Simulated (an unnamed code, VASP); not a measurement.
**One calculation of Al, two programs**

```xyz
15
Lattice="4.0145 0.0000 0.0000 0.0000 2.8386 0.0000 0.0000 0.0000 35.8705" Properties=species:S:1:pos:R:3 pbc="T T T"
Al    0.0000    0.0000    8.1204
Al    2.0072    1.4193    9.4248
Al    0.0000    0.0000   10.8898
Al    2.0072    1.4193   12.2632
Al    0.0000    0.0000   13.6911
Al    2.0072    1.4193   15.1116
Al    0.0000    0.0000   16.5267
Al    2.0072    1.4193   17.9353
Al    0.0000    0.0000   19.3438
Al    2.0072    1.4193   20.7589
Al    0.0000    0.0000   22.1794
Al    2.0072    1.4193   23.6074
Al    0.0000    0.0000   24.9807
Al    2.0072    1.4193   26.4457
Al    0.0000    0.0000   27.7501
```

Alike in both runs: functional PBEsol; k mesh 12 × 16 × 1; no spin polarisation.

The unnamed code relaxed the structure, and its values are those at the end. VASP's run is a single point on that final structure, the one shown.

```csv
,VASP,unnamed code
version,VASP 6.6.1,unnamed code
potentials or method,"VASP PAW PBE potentials, release 64 (Al)","plane-wave PAW, scalar-relativistic"
plane-wave cutoff (eV),520,420
occupations,"methfessel-paxton of order 1, width 0.1 eV","cold, width 0.1 eV"
valence electrons in the cell,45,45
```

VASP gave:

```
rms of the force components (eV/Å)         : 0.003
work function, face that differs most (eV) : 4.07
```

Q: What did the unnamed code give for the same quantities?

A: rms of the force components (eV/Å): 0.000; work function, face that differs most (eV): 4.07.

VASP's potentials were made for PBE, not for PBEsol, and the unnamed code warns of the same on its side.

How long it took:

- unnamed code: 86 s of wall time on 2 threads of an Intel Xeon at 2.3 GHz, started by `dft run input.yaml --threads 2 --pin off --max-ram 4096MiB --backend cpu --events-out ev --progress --plain --runs-dir out`.

Each run was timed once on a shared host, so it is rough. The unnamed code's time covers its whole relaxation, of 4 steps. The unnamed code was a development build. These times show the scale of the cost.
